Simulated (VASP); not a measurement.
# Si (a cell with a defect) in VASP: single point with r2SCAN

Aim: the single point of Si (a cell with a defect) with r2SCAN.

Everything below comes from runs of VASP 6.6.1. Logs are shortened: lines on timing, memory, paths and dates and some standing lists are left out, and cuts for length are marked.

## Step 1: The cell of the first run

The cell holds a defect, 65 atoms: a = 10.866 Å, b = 10.866 Å, c = 10.866 Å, α = 90.00°, β = 90.00°, γ = 90.00°.

## Step 2: Single point, r2SCAN

The input, POSCAR:

```
Si
1.0
   10.8655790000      0.0000000000      0.0000000000
    0.0000000000     10.8655790000      0.0000000000
    0.0000000000      0.0000000000     10.8655790000
Si
65
Direct
    0.9991330000      0.9994790000      0.9994440000
    0.9989070000      0.9992020000      0.4989850000
    0.9988380000      0.4989220000      0.9991800000
    0.9984330000      0.5012460000      0.5012390000
    0.4986330000      0.9991620000      0.9991730000
    0.5009080000      0.9988100000      0.5011680000
    0.5009080000      0.5012920000      0.9987460000
    0.5064230000      0.5066080000      0.5068550000
    0.1239460000      0.1243440000      0.1243680000
    0.1195010000      0.1200010000      0.6320890000
    0.1193390000      0.6324060000      0.1196860000
    0.1237990000      0.6256470000      0.6257100000
    0.6318800000      0.1199260000      0.1196600000
    0.6252330000      0.1241900000      0.6256380000
    0.6252580000      0.6256740000      0.1241890000
    0.6310790000      0.6315160000      0.6313190000
    0.2480710000      0.2484650000      0.9992910000
    0.2444090000      0.2447270000      0.5058990000
    0.2502400000      0.7516300000      0.9982030000
    0.2478260000      0.7506990000      0.5012000000
    0.7513410000      0.2505670000      0.9981620000
    0.7503420000      0.2481620000      0.5011340000
    0.7498860000      0.7502590000      0.9996590000
    0.7515790000      0.7519150000      0.4987520000
    0.3748690000      0.3752250000      0.1213890000
    0.3746020000      0.3749050000      0.6291660000
    0.3747920000      0.8752000000      0.1250260000
    0.3747890000      0.8750410000      0.6249750000
    0.8748130000      0.3752060000      0.1250310000
    0.8745580000      0.3751870000      0.6249650000
    0.8746800000      0.8751150000      0.1244040000
    0.8752600000      0.8756520000      0.6257290000
    0.2481300000      0.9993340000      0.2485370000
    0.2500910000      0.9983620000      0.7514590000
    0.2441020000      0.5061490000      0.2445030000
    0.2479010000      0.5011230000      0.7506810000
    0.7511920000      0.9983960000      0.2504290000
    0.7498640000      0.9996760000      0.7502230000
    0.7503490000      0.5011770000      0.2482310000
    0.7514620000      0.4988510000      0.7517950000
    0.3748930000      0.1215430000      0.3752010000
    0.3748100000      0.1249650000      0.8752020000
    0.3745810000      0.6292080000      0.3749540000
    0.3748250000      0.6250300000      0.8748720000
    0.8748370000      0.1249720000      0.3752240000
    0.8747650000      0.1244300000      0.8749930000
    0.8746440000      0.6249970000      0.3751350000
    0.8752120000      0.6256970000      0.8755920000
    0.9989360000      0.2485230000      0.2485210000
    0.9979030000      0.2505730000      0.7515340000
    0.9978690000      0.7516840000      0.2505180000
    0.9992740000      0.7502780000      0.7502860000
    0.5056650000      0.2445780000      0.2445980000
    0.5007510000      0.2481820000      0.7507920000
    0.5007670000      0.7507580000      0.2482040000
    0.4984620000      0.7519000000      0.7517840000
    0.1211470000      0.3752420000      0.3752420000
    0.1246520000      0.3752020000      0.8751280000
    0.1247020000      0.8751690000      0.3751930000
    0.1241260000      0.8751280000      0.8750270000
    0.6288480000      0.3749050000      0.3749180000
    0.6246500000      0.3751480000      0.8749470000
    0.6247400000      0.8750260000      0.3750960000
    0.6253880000      0.8755850000      0.8755660000
    0.3741780000      0.3748000000      0.3740610000
```

The input, INCAR.step1:

```
SYSTEM = Si
PREC = Accurate
ENCUT = 520
ISMEAR = -1
SIGMA = 0.05
LREAL = Auto
LASPH = .TRUE.
NELM = 60
NELECT = 258.0
ISYM = 0
NBANDS = 168
GGA = PE
ALGO = Normal
EDIFF = 1E-4
LWAVE = .TRUE.
LCHARG = .FALSE.
```

The input, INCAR.step2:

```
SYSTEM = Si
PREC = Accurate
ENCUT = 520
EDIFF = 1E-7
ISMEAR = -1
SIGMA = 0.05
LREAL = Auto
LASPH = .TRUE.
NELM = 60
ALGO = Normal
ISIF = 2
LWAVE = .FALSE.
LCHARG = .TRUE.
METAGGA = R2SCAN
LMIXTAU = .TRUE.
LELF = .TRUE.
LVHAR = .TRUE.
NELECT = 258.0
ISYM = 0
NBANDS = 168
ISTART = 1
```

The input, KPOINTS:

```
Automatic mesh
0
Gamma
  1 1 1
  0.25 0.25 0.25
```

Potentials or basis: VASP PAW PBE potentials, release 64 (Si).

Launch:

```console
$ cat potpaw_PBE.64/Si/POTCAR > POTCAR
$ cp INCAR.step1 INCAR
$ mpirun -np 1 vasp_std > vasp.out
$ cp INCAR.step2 INCAR
$ mpirun -np 1 vasp_std > vasp.out
```

OUTCAR:

```text
SYSTEM = Si
   PREC = Accurate
   ENCUT = 520
   EDIFF = 1E-7
   ISMEAR = -1
   LREAL = Auto
   LASPH = .TRUE.
   NELM = 60
   ISIF = 2
   METAGGA = R2SCAN
   NELECT = 258.0
   ISYM = 0
   ISTART = 1

 ion  position               nearest neighbor table
   1  0.999  0.999  0.999-  60 2.34  46 2.34  31 2.34   9 2.35
   2  0.999  0.999  0.499-  45 2.34  59 2.34  32 2.35  10 2.35
   3  0.999  0.499  0.999-  58 2.34  29 2.34  48 2.35  11 2.35
   4  0.998  0.501  0.501-  47 2.34  30 2.34  12 2.35  57 2.35
   5  0.499  0.999  0.999-  42 2.34  27 2.34  64 2.35  13 2.35
   6  0.501  0.999  0.501-  63 2.34  28 2.34  14 2.35  41 2.35
   7  0.501  0.501  0.999-  62 2.34  44 2.34  15 2.35  25 2.35
   8  0.506  0.507  0.507-  16 2.35  26 2.42  61 2.42  43 2.43  65 2.49
   9  0.124  0.124  0.124-  17 2.34  49 2.34  33 2.34   1 2.35
  10  0.120  0.120  0.632-  34 2.33  50 2.33   2 2.35  18 2.36
  11  0.119  0.632  0.120-  51 2.33  19 2.33   3 2.35  35 2.36
  12  0.124  0.626  0.626-  20 2.34  36 2.34  52 2.34   4 2.35
  13  0.632  0.120  0.120-  21 2.33  37 2.33   5 2.35  53 2.36
  14  0.625  0.124  0.626-  22 2.34  54 2.34  38 2.34   6 2.35
  15  0.625  0.626  0.124-  55 2.34  39 2.34  23 2.34   7 2.35
  16  0.631  0.632  0.631-  24 2.35  56 2.35  40 2.35   8 2.35
  17  0.248  0.248  0.999-   9 2.34  58 2.35  42 2.35  25 2.36
[... 32 lines left out ...]
  50  0.998  0.251  0.752-  10 2.33  46 2.34  30 2.35  58 2.35
  51  0.998  0.752  0.251-  11 2.33  31 2.34  47 2.35  59 2.35
  52  0.999  0.750  0.750-  12 2.34  32 2.35  48 2.35  60 2.35
  53  0.506  0.245  0.245-  13 2.36  61 2.41  41 2.41  25 2.41  65 2.45
  54  0.501  0.248  0.751-  42 2.34  14 2.34  26 2.35  62 2.35
  55  0.501  0.751  0.248-  15 2.34  27 2.34  43 2.35  63 2.35
  56  0.498  0.752  0.752-  44 2.34  28 2.34  16 2.35  64 2.35
  57  0.121  0.375  0.375-   4 2.35  49 2.36  18 2.41  35 2.41  65 2.75
  58  0.125  0.375  0.875-   3 2.34  36 2.34  17 2.35  50 2.35
  59  0.125  0.875  0.375-  20 2.34   2 2.34  33 2.35  51 2.35
  60  0.124  0.875  0.875-  34 2.34  19 2.34   1 2.34  52 2.35
  61  0.629  0.375  0.375-  22 2.35  39 2.35  53 2.41   8 2.42  65 2.77
  62  0.625  0.375  0.875-  40 2.34   7 2.34  21 2.35  54 2.35
  63  0.625  0.875  0.375-  24 2.34   6 2.34  37 2.35  55 2.35
  64  0.625  0.876  0.876-  38 2.35  23 2.35   5 2.35  56 2.35
  65  0.374  0.375  0.374-  35 2.45  53 2.45  18 2.46   8 2.49  25 2.75  57 2.75  41 2.75  43 2.76
                            61 2.77  26 2.77

IMPORTANT INFORMATION: All symmetrisations will be switched off!
NOSYMM: (Re-)initialisation of all symmetry stuff for point group C_1.

----------------------------------------------------------------------------------------

                                     Primitive cell

  volume of cell :    1282.7990

  direct lattice vectors                    reciprocal lattice vectors
[... 203 lines left out ...]
   NELECT =     258.0000    total number of electrons
   NUPDOWN=      -1.0000    fix difference up-down
   EMIN   =  10.00;   EMAX   =-10.00  energy-range for DOS
   EFERMI =   0.00;   METHOD = LEGACY
   ISMEAR =    -1;   SIGMA  =   0.05  broadening in eV -4-tet -1-fermi 0-gaus
   EFERMI_NEDOS =   21; number of points for ismear=-14 and -15
   IALGO  =     38    algorithm
   IMIX   =      4    mixing-type and parameters
     AMIX     =   0.40;   BMIX     =  1.00
     AMIX_MAG =   1.60;   BMIX_MAG =  1.00
  volume/ion in A,a.u.               =      19.74       133.18
  Fermi-wavevector in a.u.,A,eV,Ry     =   0.959169  1.812567 12.517434  0.920005
  Thomas-Fermi vector in A             =   2.088341
   LORBIT       =      0    0 simple, 1 ext, 2 COOP (PROOUT), +10 PAW based schemes
   METAGGA = R2SCAN    functional components
   LHFCALC =     F    Hartree Fock is set to
   AEXX    =    0.0000 exact exchange contribution
   IVDW    =     0    specifies the selected vdW correction
   LEPSILON=     F    determine dielectric tensor
   LRPA    =     F    only Hartree local field effects (RPA)
 non-spin polarized calculation
  energy-cutoff  :      520.00
  volume of cell :     1282.80
 maximum number of plane-waves:     34484
 NGX is ok and might be reduce to    84

 number of electron     257.9999980 magnetization

 Free energy of the ion-electron system (eV)
  ---------------------------------------------------
  ext. energy  EPLUGINS =         0.00000000
  ---------------------------------------------------
  free energy    TOTEN  =      -579.33440513 eV

  energy without entropy =     -579.33439156  energy(sigma->0) =     -579.33439834

 E-fermi :   6.1736     XC(G=0):  -9.8932

 val. band max:        5.5418268185   @ k =  -0.2500  -0.2500   0.2500
 cond. band min:       6.8298794293   @ k =  -0.2500  -0.2500   0.2500
 fundamental gap:      1.2880526108
 Fermi energy:         6.1736477524

 k-point     1 :       0.2500    0.2500    0.2500
  band No.  band energies     occupation
      1      -7.1983      2.00000
      2      -6.2470      2.00000
      3      -5.9036      2.00000
      4      -5.9031      2.00000
      5      -5.5448      2.00000
      6      -5.3652      2.00000
[... 565 lines left out ...]
    140       7.9617      0.00000
    141       7.9651      0.00000
 [bands above 141 left out]

------------------------ aborting loop because EDIFF is reached ----------------------------------------

  FORCE on cell =-STRESS in cart. coord.  units (eV):
  Direction    XX          YY          ZZ          XY          YZ          ZX
  --------------------------------------------------------------------------------------
  -------------------------------------------------------------------------------------
  Total      -10.6639095    -10.6577348    -10.6635379     -0.9128289     -0.9023132     -0.9230007
  in kB      -13.3189016    -13.3111897    -13.3184375     -1.1400958     -1.1269620     -1.1528001
  external PRESSURE =     -13.3161763 kB  Pullay stress =       0.0000000 kB

 VOLUME and BASIS-vectors are now :
 -----------------------------------------------------------------------------
  energy-cutoff  :      520.00
  volume of cell :     1282.80
      direct lattice vectors                 reciprocal lattice vectors
    10.865579000  0.000000000  0.000000000     0.092033752  0.000000000  0.000000000
     0.000000000 10.865579000  0.000000000     0.000000000  0.092033752  0.000000000
     0.000000000  0.000000000 10.865579000     0.000000000  0.000000000  0.092033752

 POSITION                                       TOTAL-FORCE (eV/Angst)
 -----------------------------------------------------------------------------------
     10.85616     10.85992     10.85954         0.038517      0.039351      0.039994
     10.85370     10.85691      5.42176         0.026366      0.029076      0.139386
     10.85295      5.42108     10.85667         0.026649      0.146935      0.027494
     10.84855      5.44633      5.44625         0.059394      0.032673      0.032289
      5.41794     10.85647     10.85659         0.138762      0.028823      0.029703
      5.44266     10.85265      5.44548         0.028719      0.055965      0.031143
[... 57 lines left out ...]
      6.79520      9.51374      9.51353        -0.068526     -0.025994     -0.025526
      4.06566      4.07242      4.06439         0.099474      0.100424      0.110855
 -----------------------------------------------------------------------------------
    total drift:                                0.029474      0.001337     -0.001973

  FREE ENERGIE OF THE ION-ELECTRON SYSTEM (eV)
  ---------------------------------------------------
  free  energy   TOTEN  =      -579.3344051273 eV

  energy  without entropy=     -579.3343915622  energy(sigma->0) =     -579.33439834
```

It took 1.8 h on 1 thread of Oxide Virtual Turin-like, shared host; peak memory 1.5 GiB.

What came out:

| Property | Result |
| --- | --- |
| Free energy | -579.3344 eV |
| Largest force | 0.331 eV/Å |

Forces in eV/Å, atoms in the order of the input:
```
Si   0.039  0.039  0.040
Si   0.026  0.029  0.139
Si   0.027  0.147  0.027
Si   0.059  0.033  0.032
Si   0.139  0.029  0.030
Si   0.029  0.056  0.031
Si   0.029  0.027  0.058
Si  -0.192 -0.179 -0.201
Si  -0.030 -0.030 -0.029
Si  -0.054 -0.057 -0.196
Si  -0.050 -0.203 -0.054
Si  -0.020 -0.023 -0.025
Si  -0.196 -0.057 -0.051
Si  -0.022 -0.017 -0.020
Si  -0.020 -0.022 -0.017
Si   0.024  0.023  0.027
Si   0.044  0.042  0.000
Si   0.003  0.004 -0.007
Si   0.090  0.031  0.024
Si   0.051  0.024  0.044
Si   0.027  0.095  0.030
Si   0.025  0.052  0.046
Si   0.020  0.021  0.014
Si  -0.004 -0.003  0.123
Si  -0.042 -0.033 -0.079
Si   0.068  0.066 -0.027
Si  -0.051 -0.005 -0.033
Si  -0.083 -0.021 -0.015
Si  -0.004 -0.059 -0.032
Si  -0.015 -0.089 -0.012
Si  -0.030 -0.027 -0.040
Si  -0.025 -0.028 -0.066
Si   0.044  0.002  0.038
Si   0.099  0.029  0.036
Si   0.008 -0.010  0.000
Si   0.046  0.046  0.025
Si   0.034  0.025  0.096
Si   0.021  0.015  0.023
Si   0.022  0.043  0.046
Si  -0.007  0.123 -0.003
Si  -0.038 -0.083 -0.039
Si  -0.059 -0.032 -0.011
Si   0.069 -0.034  0.070
Si  -0.083 -0.014 -0.014
Si  -0.005 -0.029 -0.064
Si  -0.030 -0.040 -0.029
Si  -0.016 -0.009 -0.087
Si  -0.026 -0.066 -0.025
Si  -0.001  0.041  0.044
Si   0.025  0.094  0.029
Si   0.026  0.029  0.096
Si   0.015  0.022  0.023
Si  -0.006  0.007  0.000
Si   0.045  0.053  0.019
Si   0.047  0.024  0.055
Si   0.122 -0.001 -0.003
Si  -0.082 -0.036 -0.042
Si  -0.027 -0.059 -0.005
Si  -0.033 -0.007 -0.057
Si  -0.046 -0.032 -0.031
Si  -0.030  0.067  0.068
Si  -0.008 -0.082 -0.021
Si  -0.018 -0.021 -0.087
Si  -0.069 -0.026 -0.026
Si   0.099  0.100  0.111
```

Caveat: the cell carries a net charge on a neutralising background, which shifts energy and pressure; the cell is charged against a uniform background, so pressure and absolute levels hang on convention; the PAW data sets were made with another functional, which shifts forces and pressure a little.
